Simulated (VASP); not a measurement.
Write the native input for VASP 6.6.1 that does the following.

* Task: relaxation of the atoms
* Functional: PBEsol
* Potentials or basis: VASP PAW PBE potentials, release 64 (F)
* Cutoff: 520 eV
* k mesh: 1 × 1 × 1
* Occupations: fermi-dirac, width 0.01 eV
* Spin: no spin polarisation
* Dipole correction: no
* Further INCAR settings: ALGO = Normal; EDIFF = 1e-07; IBRION = 2; EDIFFG = -0.01; NSW = 80

The structure of F2 lies in POSCAR:

```
F
1.0
   12.0000000000      0.0000000000      0.0000000000
    0.0000000000     12.3000000000      0.0000000000
    0.0000000000      0.0000000000     12.6000000000
F
2
Direct
    0.5000000000      0.5000000000      0.4436507937
    0.5000000000      0.5000000000      0.5563492063
```

These files were run (other wordings do the same):

INCAR

```
SYSTEM = F
PREC = Accurate
ENCUT = 520
EDIFF = 1E-7
ISMEAR = -1
SIGMA = 0.01
LREAL = .False.
LASPH = .True.
NELM = 80
ALGO = Normal
ISIF = 2
LWAVE = .False.
LCHARG = .False.
GGA = PS
IBRION = 2
NSW = 80
EDIFFG = -0.01
```

KPOINTS

```
Automatic mesh
0
Gamma
  1 1 1
  0 0 0
```

Potentials or basis: VASP PAW PBE potentials, release 64 (F).

Run with:

```bash
$ cat potpaw_PBE.64/F/POTCAR > POTCAR
$ mpirun -np 1 vasp_gam > vasp.out
```

Results of the run:

```
Energy gained by relaxing       : 1.0 meV/atom
Ionic steps                     : 3
Gap between the frontier levels : 3.51 eV
```

Wall time 4.6 min on 1 thread of Intel(R) Xeon(R) Platinum 8259CL CPU @ 2.50GHz (Skylake/Cascade Lake) (shared host), peak memory 1.5 GiB.
